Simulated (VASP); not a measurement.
Zr4GePd, 6 atoms in the cell. It takes space group F-43m (No. 216, cubic). Conventional cell: a = 7.425 Å, b = 7.425 Å, c = 7.425 Å, α = 90.00°, β = 90.00°, γ = 90.00°. Zr (site symmetry 3m) has 6 Zr at 2.62 to 2.63 Å and 3 Ge at 3.08 Å and 3 Pd at 3.08 Å within 3.5 Å. Within 4.1 Å of Ge (site symmetry -43m) lie 12 Zr at 3.08 Å and 4 Pd at 3.22 Å. Pd (site symmetry -43m) has 12 Zr at 3.08 Å and 4 Ge at 3.22 Å within 4.1 Å. The cell was generated, and may not be a known phase.

```yaml
Program: VASP 6.6.1
Task: single point
Functional: PBE
Potentials_or_basis: VASP PAW PBE potentials, release 64 (Zr_sv, Ge_d, Pd)
Cutoff: 500 eV
k_mesh: 4 × 4 × 4
Occupations: gaussian, width 0.1 eV
Spin: no spin polarisation
Dipole_correction: no
Further_INCAR_settings: ALGO = Normal; EDIFF = 1e-06; NBANDS = 45
```

Potentials or basis: VASP PAW PBE potentials, release 64 (Zr_sv, Ge_d, Pd).

Launch:

```sh
$ cat potpaw_PBE.64/Zr_sv/POTCAR potpaw_PBE.64/Ge_d/POTCAR potpaw_PBE.64/Pd/POTCAR > POTCAR
$ mpirun -np 1 vasp_std > vasp.out
```

Hardware: 1 thread of Intel Xeon 8481C, with other jobs on the host.

**Question.** Estimate the wall time of this run.

**Answer.** It took 89 s on 1 thread of Intel Xeon 8481C (shared host), peak memory 0.25 GiB. Counts: scf iterations 16, k points 8.
